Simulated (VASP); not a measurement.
# SiC (Cm) in VASP: a series of runs, part 3 of 3

VASP 6.6.1.

## 6. Single point, PBE (the part above a cut slid along it)

The input, INCAR:

```
PREC = Accurate
ENCUT = 520
EDIFF = 1E-6
ISMEAR = 0
SIGMA = 0.05
LREAL = False
LASPH = True
NELM = 60
ALGO = Normal
ISIF = 2
LWAVE = False
LCHARG = False
GGA = PE
NBANDS = 26
```

The input, KPOINTS:

```
regular mesh
0
Gamma
  10 10 3
```

The input, POSCAR:

```
SiC
1.0
   -3.0759982064      0.0000000000      0.0000000000
   -1.5379991032     -2.6638925888      0.0000000000
   -4.2296513338     -2.4419903361     10.0960000000
Si C
4 4
Direct
   -0.2659592917     -0.2659592917      0.6537500000
    0.1923907083      0.1923907083      0.1537500000
   -0.1618009583     -0.1618009583      0.9037500000
    0.2965490417      0.2965490417      0.4037500000
   -0.4424240417     -0.4424240417      0.8462500000
    0.0159259583      0.0159259583      0.3462500000
    0.5784342917      0.5784342917      0.0962500000
    0.1200842917      0.1200842917      0.5962500000
```

Potentials or basis: VASP PAW PBE potentials, release 64 (Si, C).

Run with:

```bash
$ cat potpaw_PBE.64/Si/POTCAR potpaw_PBE.64/C/POTCAR > POTCAR
$ mpirun -np 1 vasp_std > vasp.out
```

OUTCAR:

```text
PREC = Accurate
   ENCUT = 520
   EDIFF = 1E-6
   ISMEAR = 0
   LREAL = False
   LASPH = True
   NELM = 60
   ISIF = 2
   GGA = PE

 ion  position               nearest neighbor table
   1  0.734  0.734  0.654-   8 1.87   8 1.87   8 1.87   5 1.94   3 3.09   4 3.09   4 3.09   3 3.09
                             4 3.09   3 3.09
   2  0.192  0.192  0.154-   7 1.87   7 1.87   7 1.87   6 1.94   3 2.99   3 2.99   4 3.09   4 3.09
                             4 3.09
   3  0.838  0.838  0.904-   5 1.87   5 1.87   5 1.87   7 1.99   2 2.99   2 2.99   1 3.09   1 3.09
                             1 3.09
   4  0.297  0.297  0.404-   6 1.87   6 1.87   6 1.87   8 1.94   2 3.09   1 3.09   1 3.09   2 3.09
                             1 3.09   2 3.09
   5  0.558  0.558  0.846-   3 1.87   3 1.87   3 1.87   1 1.94
   6  0.016  0.016  0.346-   4 1.87   4 1.87   4 1.87   2 1.94
   7  0.578  0.578  0.096-   2 1.87   2 1.87   2 1.87   3 1.99
   8  0.120  0.120  0.596-   1 1.87   1 1.87   1 1.87   4 1.94

  LATTYP: Found a base centered monoclinic cell.
 ALAT       =     5.3277851775
 B/A-ratio  =     0.5773502692
 C/A-ratio  =     1.8968012851
 COS(beta)  =    -0.0439160394

  Lattice vectors:

 A1 = (  -3.0759982064,   0.0000000000,   0.0000000000)
 A2 = (  -1.5379991032,  -2.6638925888,   0.0000000000)
 A3 = (   0.3843459758,   0.2219022527,  10.0960000000)

Analysis of symmetry for initial positions (statically):
=====================================================================
 Subroutine PRICEL returns:
 Original cell was already a primitive cell.

 Routine SETGRP: Setting up the symmetry group for a
 base centered monoclinic supercell.

 Subroutine GETGRP returns: Found  2 space group operations
 (whereof  2 operations were pure point group operations)
[... 143 lines left out ...]
   ISMEAR =     0;   SIGMA  =   0.05  broadening in eV -4-tet -1-fermi 0-gaus
   EFERMI_NEDOS =   21; number of points for ismear=-14 and -15
   IALGO  =     38    algorithm
   IMIX   =      4    mixing-type and parameters
     AMIX     =   0.40;   BMIX     =  1.00
     AMIX_MAG =   1.60;   BMIX_MAG =  1.00
  volume/ion in A,a.u.               =      10.34        69.78
  Fermi-wavevector in a.u.,A,eV,Ry     =   1.192818  2.254099 19.358564  1.422814
  Thomas-Fermi vector in A             =   2.328847
   LORBIT       =      0    0 simple, 1 ext, 2 COOP (PROOUT), +10 PAW based schemes
   GGA     = PE    functional components
   LHFCALC =     F    Hartree Fock is set to
   AEXX    =    0.0000 exact exchange contribution
   IVDW    =     0    specifies the selected vdW correction
   LEPSILON=     F    determine dielectric tensor
   LRPA    =     F    only Hartree local field effects (RPA)
 non-spin polarized calculation
 Gauss-broadening in eV      SIGMA  =   0.05
  energy-cutoff  :      520.00
  volume of cell :       82.73
 maximum number of plane-waves:      2248
   NGX = 11   NGY = 11   NGZ = 41

 number of electron      32.0000000 magnetization

 Free energy of the ion-electron system (eV)
  ---------------------------------------------------
  ext. energy  EPLUGINS =         0.00000000
  ---------------------------------------------------
  free energy    TOTEN  =       -59.83257371 eV

  energy without entropy =      -59.83257371  energy(sigma->0) =      -59.83257371

 E-fermi :   8.8482     XC(G=0): -11.3573

 val. band max:        8.6269822690   @ k =   0.0000   0.0000   0.0000
 cond. band min:      10.8087028311   @ k =  -0.3000   0.3000   0.0000
 fundamental gap:      2.1817205620
 Fermi energy:         8.8482023690

 k-point     1 :       0.0000    0.0000    0.0000
  band No.  band energies     occupation
      1      -7.3089      2.00000
      2      -6.1308      2.00000
      3      -6.1094      2.00000
      4      -3.8088      2.00000
      5      -0.2566      2.00000
      6       3.9473      2.00000
[... 685 lines left out ...]
     25      16.6914      0.00000
     26      17.6330      0.00000

 [... further k-points ...]
[... 5 lines left out ...]
  --------------------------------------------------------------------------------------
  -------------------------------------------------------------------------------------
  Total        2.3989805      2.4018723      0.4448794     -0.0025044     -1.7124121     -2.9659849
  in kB       46.4606374     46.5166434      8.6159021     -0.0485026    -33.1639874    -57.4417132
  external PRESSURE =      33.8643943 kB  Pullay stress =       0.0000000 kB

 VOLUME and BASIS-vectors are now :
 -----------------------------------------------------------------------------
  energy-cutoff  :      520.00
  volume of cell :       82.73
      direct lattice vectors                 reciprocal lattice vectors
    -3.075998206  0.000000000  0.000000000    -0.325097719  0.187695255 -0.090798336
    -1.537999103 -2.663892589  0.000000000     0.000000000 -0.375390511 -0.090798336
    -4.229651334 -2.441990336 10.096000000     0.000000000  0.000000000  0.099049128

 POSITION                                       TOTAL-FORCE (eV/Angst)
 -----------------------------------------------------------------------------------
     -6.15200     -3.55186      6.60026         0.101249      0.058456      0.683342
     -1.53800     -0.88796      1.55226        -0.030810     -0.017788      0.798097
     -7.69000     -4.43982      9.12426         0.941435      0.543538      0.884269
     -3.07600     -1.77593      4.07626        -0.008844     -0.005106      0.708983
     -6.15200     -3.55186      8.54374         0.116377      0.067190     -0.814310
     -1.53800     -0.88796      3.49574        -0.083773     -0.048366     -0.697730
     -3.07600     -1.77593      0.97174        -1.042603     -0.601947     -0.842746
     -3.07600     -1.77593      6.01974         0.006968      0.004023     -0.719905
 -----------------------------------------------------------------------------------
    total drift:                                0.000267      0.000154      0.000609

  FREE ENERGIE OF THE ION-ELECTRON SYSTEM (eV)
  ---------------------------------------------------
  free  energy   TOTEN  =       -59.8325737117 eV

  energy  without entropy=      -59.8325737117  energy(sigma->0) =      -59.83257371
```

OSZICAR:

```text
N       E                     dE             d eps       ncg     rms          rms(c)
DAV:   1     0.770948122605E+02    0.77095E+02   -0.14443E+04  4472   0.111E+03
DAV:   2    -0.599944113788E+02   -0.13709E+03   -0.12754E+03  5936   0.196E+02
DAV:   3    -0.671991820198E+02   -0.72048E+01   -0.71556E+01  6078   0.420E+01
DAV:   4    -0.672880337494E+02   -0.88852E-01   -0.88735E-01  5728   0.550E+00
DAV:   5    -0.672895761616E+02   -0.15424E-02   -0.15415E-02  6016   0.684E-01    0.176E+01
DAV:   6    -0.600305607136E+02    0.72590E+01   -0.19224E+01  5632   0.193E+01    0.792E+00
DAV:   7    -0.598660386575E+02    0.16452E+00   -0.20806E+00  6038   0.651E+00    0.341E+00
DAV:   8    -0.598346830521E+02    0.31356E-01   -0.11027E-01  5436   0.160E+00    0.103E+00
DAV:   9    -0.598319534729E+02    0.27296E-02   -0.16690E-02  5734   0.702E-01    0.167E-01
DAV:  10    -0.598324810856E+02   -0.52761E-03   -0.14790E-03  5526   0.190E-01    0.787E-02
DAV:  11    -0.598325732171E+02   -0.92131E-04   -0.18952E-04  5228   0.841E-02    0.175E-02
DAV:  12    -0.598325737117E+02   -0.49453E-06   -0.85071E-06  5926   0.161E-02
   1 F= -.59832574E+02 E0= -.59832574E+02  d E =-.296357E-12
```

Wall time 2 min (1 thread of AMD EPYC 9755, shared host); peak memory 0.25 GiB.

What came out:

- Free energy: -59.8326 eV
- Pressure: 3.4 GPa
- Largest force: 1.470 eV/Å
- Band gap on the k mesh: 2.18 eV (least direct gap 3.86 eV)

Forces in eV/Å, atoms in the order of the input:
```
Si   0.101  0.058  0.683
Si  -0.031 -0.018  0.798
Si   0.941  0.544  0.884
Si  -0.009 -0.005  0.709
C    0.116  0.067 -0.814
C   -0.084 -0.048 -0.698
C   -1.043 -0.602 -0.843
C    0.007  0.004 -0.720
```

Stress tensor (GPa, compression positive):
```
 4.65  0.00 -5.74
 0.00  4.65 -3.32
-5.74 -3.32  0.86
```

Caveat: the cell differs from its parent crystal (the part above a cut slid along it); the cell stands under pressure; forces of over 1 eV/Å act on the atoms, so gaps and moduli don't describe the material at rest. A k mesh can miss the band edges.

## 7. The runs side by side

```csv
cell,gap on the mesh (eV),pressure (GPa),largest force (eV/Å)
"a = 3.076, b = 3.076, c = 10.183 Å, angles 83.5, 83.5, 60.0°, 8 atoms",0.18,2.3,1.46
"a = 3.076, b = 3.076, c = 10.337 Å, angles 79.3, 79.3, 60.0°, 8 atoms",0.28,2.1,1.05
"a = 3.076, b = 3.076, c = 10.563 Å, angles 75.2, 75.2, 60.0°, 8 atoms",0.12,3.5,1.88
"a = 3.076, b = 3.076, c = 10.858 Å, angles 71.4, 71.4, 60.0°, 8 atoms",0.48,3.7,2.35
"a = 3.076, b = 3.076, c = 11.215 Å, angles 67.8, 67.8, 60.0°, 8 atoms",2.18,3.4,1.47
```

Alike in all rows: task single point; level PBE; potentials or basis VASP PAW PBE potentials, release 64 (Si, C); no spin polarisation; k mesh 10 × 10 × 3; cutoff (eV) 520; smearing gaussian 0.05 eV.

Caveats: forces of over 1 eV/Å act on the atoms, so gaps and moduli don't describe the material at rest; semilocal functionals underestimate gaps, and a narrow one can read as zero (at least some runs); the stress differs along the axes, from -1 to 5 GPa (at least some runs); the stress differs along the axes, from -2 to 10 GPa (at least some runs); the stress differs along the axes, from -0 to 9 GPa (at least some runs); the cell stands under pressure (at least some runs).

Total energies depend on the potentials used, so only differences within one code and one set of settings carry meaning.
